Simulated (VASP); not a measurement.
# Si16O (a cell with a defect) in VASP: relaxation of the atoms with PBE

Aim: the relaxation of the atoms of Si16O (a cell with a defect) with PBE.

All numbers are computed with VASP 6.6.1; they aren't measurements. Logs are shortened: lines on timing, memory, paths and dates and some standing lists are left out, and cuts for length are marked.

**1. The cell of the first run**

The cell holds a defect, 17 atoms: a = 7.736 Å, b = 7.736 Å, c = 7.736 Å, α = 60.00°, β = 60.00°, γ = 60.00°.

**2. Relaxation of the atoms, PBE (with an interstitial atom)**

INCAR reads:

```
SYSTEM = Si16O
  ALGO = Normal
  EDIFF = 1E-7
  EDIFFG = -0.02
  ENCUT = 640
  GGA = PE
  GGA_COMPAT = .FALSE.
  IBRION = 2
  ISIF = 2
  ISMEAR = 0
  KPAR = 2
  LASPH = .TRUE.
  LCHARG = .FALSE.
  LREAL = .FALSE.
  LWAVE = .FALSE.
  NELM = 120
  NELMIN = 4
  NSW = 80
  PREC = Accurate
  SIGMA = 0.02
```

KPOINTS reads:

```
k-points
0
G
  2 2 2
  0 0 0
```

POSCAR reads:

```
Si16O
1.0
    0.0000000000      5.4700937548     -5.4700937548
    5.4700937548      5.4700937548      0.0000000000
    5.4700937548      0.0000000000     -5.4700937548
Si O
16 1
Direct
    0.1250000000      0.1250000000      0.1250000000
    0.1250000000      0.6250000000      0.1250000000
    0.6250000000      0.1250000000      0.1250000000
    0.6250000000      0.6250000000      0.1250000000
    0.1250000000      0.1250000000      0.6250000000
    0.1250000000      0.6250000000      0.6250000000
    0.6250000000      0.1250000000      0.6250000000
    0.6250000000      0.6250000000      0.6250000000
    0.2500000000      0.7500000000      0.2500000000
    0.2500000000      0.2500000000      0.2500000000
    0.7500000000      0.7500000000      0.2500000000
    0.7500000000      0.2500000000      0.2500000000
    0.2500000000      0.7500000000      0.7500000000
    0.2500000000      0.2500000000      0.7500000000
    0.7500000000      0.7500000000      0.7500000000
    0.7500000000      0.2500000000      0.7500000000
   -0.0160091094      0.0091947857      0.0155291153
```

Potentials or basis: VASP PAW PBE potentials, release 64 (Si, O).

Launch:

```console
$ cat potpaw_PBE.64/Si/POTCAR potpaw_PBE.64/O/POTCAR > POTCAR
$ mpirun -np 8 vasp_std > vasp.out
```

OUTCAR:

```text
SYSTEM = Si16O
   EDIFF = 1E-7
   EDIFFG = -0.02
   ENCUT = 640
   GGA = PE
   IBRION = 2
   ISIF = 2
   ISMEAR = 0
   LASPH = .TRUE.
   LREAL = .FALSE.
   NELM = 120
   NELMIN = 4
   NSW = 80
   PREC = Accurate

 ion  position               nearest neighbor table
   1  0.125  0.125  0.125-  17 2.32  12 2.37  14 2.37   9 2.37  10 2.37
   2  0.125  0.625  0.125-  10 2.37  11 2.37  13 2.37   9 2.37  17 2.43
   3  0.625  0.125  0.125-  17 2.27  11 2.37  16 2.37  10 2.37  12 2.37
   4  0.625  0.625  0.125-   9 2.37  12 2.37  15 2.37  11 2.37
   5  0.125  0.125  0.625-  10 2.37  13 2.37  16 2.37  14 2.37  17 2.47
   6  0.125  0.625  0.625-   9 2.37  14 2.37  15 2.37  13 2.37
   7  0.625  0.125  0.625-  12 2.37  14 2.37  15 2.37  16 2.37
   8  0.625  0.625  0.625-  11 2.37  13 2.37  16 2.37  15 2.37
   9  0.250  0.750  0.250-   1 2.37   4 2.37   6 2.37   2 2.37
  10  0.250  0.250  0.250-   2 2.37   3 2.37   5 2.37   1 2.37
  11  0.750  0.750  0.250-   2 2.37   3 2.37   8 2.37   4 2.37
  12  0.750  0.250  0.250-   1 2.37   4 2.37   7 2.37   3 2.37
  13  0.250  0.750  0.750-   2 2.37   5 2.37   8 2.37   6 2.37
  14  0.250  0.250  0.750-   1 2.37   6 2.37   7 2.37   5 2.37
  15  0.750  0.750  0.750-   4 2.37   6 2.37   7 2.37   8 2.37
  16  0.750  0.250  0.750-   3 2.37   5 2.37   8 2.37   7 2.37
  17  0.984  0.009  0.016-   3 2.27   1 2.32   2 2.43   5 2.47

  LATTYP: Found a face centered cubic cell.
 ALAT       =    10.9401875096

  Lattice vectors:

 A1 = (   0.0000000000,   5.4700937548,  -5.4700937548)
 A2 = (   5.4700937548,   5.4700937548,   0.0000000000)
 A3 = (   5.4700937548,   0.0000000000,  -5.4700937548)

Analysis of symmetry for initial positions (statically):
=====================================================================
 Subroutine PRICEL returns:
 Original cell was already a primitive cell.

 Routine SETGRP: Setting up the symmetry group for a
 face centered cubic supercell.

 Subroutine GETGRP returns: Found  1 space group operations
 (whereof  1 operations were pure point group operations)
 out of a pool of 48 trial point group operations.

The static configuration has the point symmetry C_1 .

Analysis of symmetry for dynamics (positions and initial velocities):
=====================================================================
 Subroutine PRICEL returns:
 Original cell was already a primitive cell.

 Routine SETGRP: Setting up the symmetry group for a
 face centered cubic supercell.

 Subroutine GETGRP returns: Found  1 space group operations
 (whereof  1 operations were pure point group operations)
 out of a pool of 48 trial point group operations.

The dynamic configuration has the point symmetry C_1 .

 Subroutine INISYM returns: Found  1 space group operations
 (whereof  1 operations are pure point group operations),
 and found     1 'primitive' translations

----------------------------------------------------------------------------------------

                                     Primitive cell

  volume of cell :     327.3515

  direct lattice vectors                    reciprocal lattice vectors
     0.000000000  5.470093755 -5.470093755    -0.091406112  0.091406112 -0.091406112
     5.470093755  5.470093755  0.000000000     0.091406112  0.091406112  0.091406112
     5.470093755  0.000000000 -5.470093755     0.091406112 -0.091406112 -0.091406112

  length of vectors
     7.735880775  7.735880775  7.735880775     0.158320029  0.158320029  0.158320029

  position of ions in fractional coordinates (direct lattice)
     0.125000000  0.125000000  0.125000000
     0.125000000  0.625000000  0.125000000
     0.625000000  0.125000000  0.125000000
     0.625000000  0.625000000  0.125000000
     0.125000000  0.125000000  0.625000000
     0.125000000  0.625000000  0.625000000
[... 9 lines left out ...]
     0.750000000  0.250000000  0.750000000
     0.983990891  0.009194786  0.015529115

  ion indices of the primitive-cell ions
   primitive index   ion index
                 1           1
                 2           2
                 3           3
                 4           4
                 5           5
                 6           6
[... 9 lines left out ...]
                16          16
                17          17

----------------------------------------------------------------------------------------

 KPOINTS: k-points

Automatic generation of k-mesh.
 Grid dimensions read from file:
 generate k-points for:    2    2    2

 Generating k-lattice:

  Cartesian coordinates                     Fractional coordinates (reciprocal lattice)
    -0.045703056  0.045703056 -0.045703056     0.500000000  0.000000000  0.000000000
     0.045703056  0.045703056  0.045703056     0.000000000  0.500000000  0.000000000
     0.045703056 -0.045703056 -0.045703056     0.000000000  0.000000000  0.500000000

  Length of vectors
     0.079160015  0.079160015  0.079160015

  Shift w.r.t. Gamma in fractional coordinates (k-lattice)
     0.000000000  0.000000000  0.000000000

 Subroutine IBZKPT returns following result:
 ===========================================

 Found      8 irreducible k-points:

 Following reciprocal coordinates:
            Coordinates               Weight
  0.000000  0.000000  0.000000      1.000000
  0.500000  0.000000  0.000000      1.000000
  0.000000  0.500000  0.000000      1.000000
  0.000000  0.000000  0.500000      1.000000
  0.500000  0.500000  0.500000      1.000000
  0.500000  0.500000  0.000000      1.000000
  0.000000  0.500000  0.500000      1.000000
  0.500000  0.000000  0.500000      1.000000
   k-points           NKPTS =      8   k-points in BZ     NKDIM =      8   number of bands    NBANDS=     44
   number of dos      NEDOS =    301   number of ions     NIONS =     17
   total plane-waves  NPLWV = 262144
   dimension x,y,z NGX =    64 NGY =   64 NGZ =   64
   dimension x,y,z NGXF=   128 NGYF=  128 NGZF=  128
   ions per type =              16   1
   NGX,Y,Z   is equivalent  to a cutoff of  13.75, 13.75, 13.75 a.u.
   NGXF,Y,Z  is equivalent  to a cutoff of  27.51, 27.51, 27.51 a.u.
 SYSTEM =  Si16O
   PREC   = accura    normal or accurate (medium, high low for compatibility)
   ISTART =      0    job   : 0-new  1-cont  2-samecut
   ICHARG =      2    charge: 1-file 2-atom 10-const
   ISPIN  =      1    spin polarized calculation?
   LNONCOLLINEAR =      F non collinear calculations
   LSORBIT =      F    spin-orbit coupling
   LASPH  =      T    aspherical Exc in radial PAW
   ENCUT  =  640.0 eV  47.04 Ry    6.86 a.u.  15.96 15.96 15.96*2*pi/ulx,y,z
   NELM   =    120;   NELMIN=  4; NELMDL= -5     # of ELM steps
   EDIFF  = 0.1E-06   stopping-criterion for ELM
   LREAL  =      F    real-space projection
   EDIFFG = -.2E-01   stopping-criterion for IOM
   NSW    =     80    number of steps for IOM
   IBRION =      2    ionic relax: 0-MD 1-quasi-New 2-CG
   NFREE  =      1    steps in history (QN), initial steepest desc. (CG)
   ISIF   =      2    stress and relaxation
   ISYM   =      2    0-nonsym 1-usesym 2-fastsym
   POTIM  = 0.5000    time-step for ionic-motion
   TEBEG  =    0.0;   TEEND  =   0.0 temperature during run
   PSTRESS=    0.0 pullay stress
   NELECT =      70.0000    total number of electrons
   NUPDOWN=      -1.0000    fix difference up-down
   EMIN   =  10.00;   EMAX   =-10.00  energy-range for DOS
   EFERMI =   0.00;   METHOD = LEGACY
   ISMEAR =     0;   SIGMA  =   0.02  broadening in eV -4-tet -1-fermi 0-gaus
   EFERMI_NEDOS =   21; number of points for ismear=-14 and -15
   IALGO  =     38    algorithm
   IMIX   =      4    mixing-type and parameters
     AMIX     =   0.40;   BMIX     =  1.00
     AMIX_MAG =   1.60;   BMIX_MAG =  1.00
  volume/ion in A,a.u.               =      19.26       129.95
  Fermi-wavevector in a.u.,A,eV,Ry     =   0.978970  1.849985 13.039584  0.958382
  Thomas-Fermi vector in A             =   2.109787
   LORBIT       =      0    0 simple, 1 ext, 2 COOP (PROOUT), +10 PAW based schemes
   GGA     = PE    functional components
   LHFCALC =     F    Hartree Fock is set to
   AEXX    =    0.0000 exact exchange contribution
   IVDW    =     0    specifies the selected vdW correction
   LEPSILON=     F    determine dielectric tensor
   LRPA    =     F    only Hartree local field effects (RPA)
 conjugate gradient relaxation of ions
 non-spin polarized calculation
 Gauss-broadening in eV      SIGMA  =   0.02
  energy-cutoff  :      640.00
  volume of cell :      327.35
 maximum number of plane-waves:     12086
 NGX is ok and might be reduce to    64

--------------------------------------- Ionic step        1  -------------------------------------------

 number of electron      69.9999996 magnetization

 Free energy of the ion-electron system (eV)
  ---------------------------------------------------
  ext. energy  EPLUGINS =         0.00000000
  ---------------------------------------------------
  free energy    TOTEN  =       -89.34336249 eV

  energy without entropy =      -89.33867466  energy(sigma->0) =      -89.34101858

------------------------ aborting loop because EDIFF is reached ----------------------------------------

  FORCE on cell =-STRESS in cart. coord.  units (eV):
  Direction    XX          YY          ZZ          XY          YZ          ZX
  --------------------------------------------------------------------------------------
  -------------------------------------------------------------------------------------
  Total        1.7942926      1.5726778      1.4675993      0.0926464      0.8931838     -0.2214105
  in kB        8.7819213      7.6972576      7.1829653      0.4534453      4.3715665     -1.0836634
  external PRESSURE =       7.8873814 kB  Pullay stress =       0.0000000 kB
[... 134 lines left out ...]
  FREE ENERGIE OF THE ION-ELECTRON SYSTEM (eV)
  ---------------------------------------------------
  free  energy   TOTEN  =       -89.8319772486 eV

  energy  without entropy=      -89.8286957830  energy(sigma->0) =      -89.83033652

[... ionic steps 4 to 74 ...]

--------------------------------------- Ionic step       75  -------------------------------------------

 number of electron      70.0000000 magnetization

------------------------ aborting loop because EDIFF is reached ----------------------------------------

  FORCE on cell =-STRESS in cart. coord.  units (eV):
  Direction    XX          YY          ZZ          XY          YZ          ZX
  --------------------------------------------------------------------------------------
  -------------------------------------------------------------------------------------
  Total        4.7137820      5.0613334      5.2210626     -3.1045354     -2.0383357      2.9896272
  in kB       23.0709656     24.7720088     25.5537813    -15.1947268     -9.9763571     14.6323241
  external PRESSURE =      24.4655852 kB  Pullay stress =       0.0000000 kB
[... 87 lines left out ...]
  energy  without entropy=      -92.8387622298  energy(sigma->0) =      -92.83876223

--------------------------------------- Ionic step       77  -------------------------------------------

 number of electron      70.0000000 magnetization

 Free energy of the ion-electron system (eV)
  ---------------------------------------------------
  ext. energy  EPLUGINS =         0.00000000
  ---------------------------------------------------
  free energy    TOTEN  =       -92.83877755 eV

  energy without entropy =      -92.83877755  energy(sigma->0) =      -92.83877755

 E-fermi :   5.8100     XC(G=0):  -9.4370

 val. band max:        5.6620397949   @ k =   0.0000   0.0000   0.0000
 cond. band min:       6.1710903626   @ k =   0.0000   0.0000   0.0000
 fundamental gap:      0.5090505677
 Fermi energy:         5.8099924861

 k-point     1 :       0.0000    0.0000    0.0000
  band No.  band energies     occupation
      1     -14.5847      2.00000
      2      -5.8967      2.00000
      3      -4.5481      2.00000
      4      -3.8226      2.00000
      5      -3.8002      2.00000
      6      -3.4587      2.00000
[... 409 lines left out ...]
  FREE ENERGIE OF THE ION-ELECTRON SYSTEM (eV)
  ---------------------------------------------------
  free  energy   TOTEN  =       -92.8387775517 eV

  energy  without entropy=      -92.8387775517  energy(sigma->0) =      -92.83877755

 reached required accuracy - stopping structural energy minimisation
```

Wall time 32 min (8 MPI ranks of Intel Xeon Platinum 8375C at 2.90GHz (Ice Lake), shared host); peak memory 0.3 GiB.

What came out:

- Free energy: -92.8388 eV
- Energy gained by relaxing: 205.6 meV/atom
- Ionic steps: 77
- Pressure after relaxing: 2.4 GPa
- Largest force after relaxing: 0.017 eV/Å
- Band gap on the k mesh: 0.51 eV

Forces in eV/Å, atoms in the order of the input:
```
Si  -0.009  0.004 -0.007
Si  -0.007 -0.002  0.002
Si  -0.003  0.004  0.003
Si  -0.005  0.004 -0.002
Si  -0.006  0.000  0.001
Si  -0.001  0.004  0.002
Si  -0.003  0.001  0.008
Si  -0.009  0.002 -0.003
Si   0.003 -0.006  0.002
Si   0.017 -0.001 -0.001
Si   0.004  0.000  0.005
Si  -0.001 -0.001  0.000
Si   0.002  0.005 -0.004
Si   0.012 -0.004  0.003
Si   0.007 -0.002  0.005
Si  -0.003 -0.005  0.000
O    0.002 -0.003 -0.015
```

Step by step:
```tsv
step	energy change (eV)	largest force (eV/Å)	pressure (GPa)
1	0.0000	1.0574	0.79
3	-0.4886	1.2204	1.80
5	-0.5011	1.0785	2.03
7	-0.6762	1.5182	2.84
9	-0.9720	0.5722	2.51
11	-1.0834	0.6380	2.18
13	-1.2318	1.2416	1.58
15	-1.3983	1.5517	1.30
17	-1.4527	1.5748	1.22
19	-1.6759	1.4552	1.73
21	-1.7908	0.8787	1.61
23	-1.9698	0.3586	1.86
25	-2.0139	0.7484	1.96
27	-2.2962	2.3826	2.07
29	-2.3016	2.5182	2.10
31	-2.3243	2.5585	2.13
33	-2.3606	2.6976	2.31
35	-2.5079	2.4407	2.37
37	-2.9580	1.3838	2.72
39	-3.0313	1.6817	2.96
41	-3.2667	1.9943	3.00
43	-3.3381	0.4957	2.95
45	-3.3888	0.4202	2.99
47	-3.4063	0.3504	2.95
49	-3.4325	0.5914	2.84
51	-3.4559	0.3313	2.75
53	-3.4689	0.2403	2.75
55	-3.4787	0.1926	2.56
57	-3.4871	0.2220	2.47
59	-3.4922	0.0781	2.46
61	-3.4933	0.0950	2.43
63	-3.4938	0.0461	2.44
65	-3.4945	0.0561	2.45
67	-3.4947	0.0435	2.45
69	-3.4949	0.0309	2.45
71	-3.4951	0.0470	2.44
73	-3.4953	0.0239	2.45
75	-3.4954	0.0372	2.45
77	-3.4954	0.0166	2.44
```

Final structure:
```
Si O
1.0
     0.00000    5.47009   -5.47009
     5.47009    5.47009    0.00000
     5.47009    0.00000   -5.47009
Si O
16 1
Direct
  0.17692 0.09163 0.09463
  0.12133 0.63096 0.12223
  0.57268 0.12962 0.12872
  0.65708 0.60685 0.10994
  0.11771 0.12367 0.63158
  0.14357 0.61802 0.61299
  0.64602 0.11617 0.61088
  0.62609 0.62339 0.61992
  0.28803 0.72321 0.23929
  0.20168 0.25848 0.25853
  0.74569 0.75516 0.24536
  0.70604 0.24670 0.24896
  0.25165 0.74917 0.74758
  0.27732 0.24431 0.72740
  0.76823 0.74044 0.73477
  0.74205 0.24903 0.75475
  0.94191 0.10238 0.12801
```

Caveat: the k points lie up to 0.50 Å⁻¹ apart; the cell differs from its parent crystal (with an interstitial atom).
